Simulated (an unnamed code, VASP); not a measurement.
# Two plane-wave programs on Ca

The input INCAR:

```
SYSTEM = Ca
ALGO = Normal
EDIFF = 1E-7
EDIFFG = -0.005
ENCUT = 600
GGA = PE
IBRION = 2
ISIF = 3
ISMEAR = -1
LASPH = .TRUE.
LCHARG = .FALSE.
LREAL = .FALSE.
LWAVE = .FALSE.
NELM = 60
NSW = 100
PREC = Accurate
SIGMA = 0.05
```

KPOINTS

```
k-points
0
G
  11 11 11
  0 0 0
```

File POSCAR:

```
Ca
1.0
    0.0000000000      3.2195088072      3.2195088072
    3.2195088072      0.0000000000      3.2195088072
    3.2195088072      3.2195088072      0.0000000000
Ca
2
Direct
    0.0000000000      0.0000000000      0.0000000000
    0.2500000000      0.2500000000      0.2500000000
```

Input for the unnamed code:

```yaml
crystal:
  lattice:
    - [0.0, 3.2195088072, 3.2195088072]
    - [3.2195088072, 0.0, 3.2195088072]
    - [3.2195088072, 3.2195088072, 0.0]
  atoms:
    - { symbol: Ca, position: [0.0, 0.0, 0.0] }
    - { symbol: Ca, position: [0.25, 0.25, 0.25] }
kpoints:
  mp_grid: { grid: [11, 11, 11] }
scf:
  occupations: { method: fermi_dirac, width: 0.05 }
hamiltonian:
  xc: pbe
  pseudopotentials: { kind: paw }
output:
  forces: true
  stress: true
relax:
  f_tol: 0.005
  max_steps: 80
  cell: {}
```

Alike in both runs: task relaxation of cell and atoms; functional PBE; k mesh 11 × 11 × 11; occupations fermi-dirac, width 0.05 eV; no spin polarisation.

```csv
,VASP,unnamed code
version,VASP 6.6.1,unnamed code
potentials or method,"VASP PAW PBE potentials, release 64 (Ca_sv)","PAW with the unnamed code's default frozen-core files, scalar-relativistic"
plane-wave cutoff (eV),600,420
valence electrons in the cell,20,20
```

The unnamed code gave:

| Item | Value |
| --- | --- |
| relaxed volume (Å³/atom) | 79.62 |
| relaxed length of the cell vector where the two differ most in proportion (Å) | 6.084 |

Task: Which values does VASP return?

Result: Relaxed volume (Å³/atom): 78.58; relaxed length of the cell vector where the two differ most in proportion (Å): 6.058.

Noted on VASP's run: the volume moved by over 15 %.
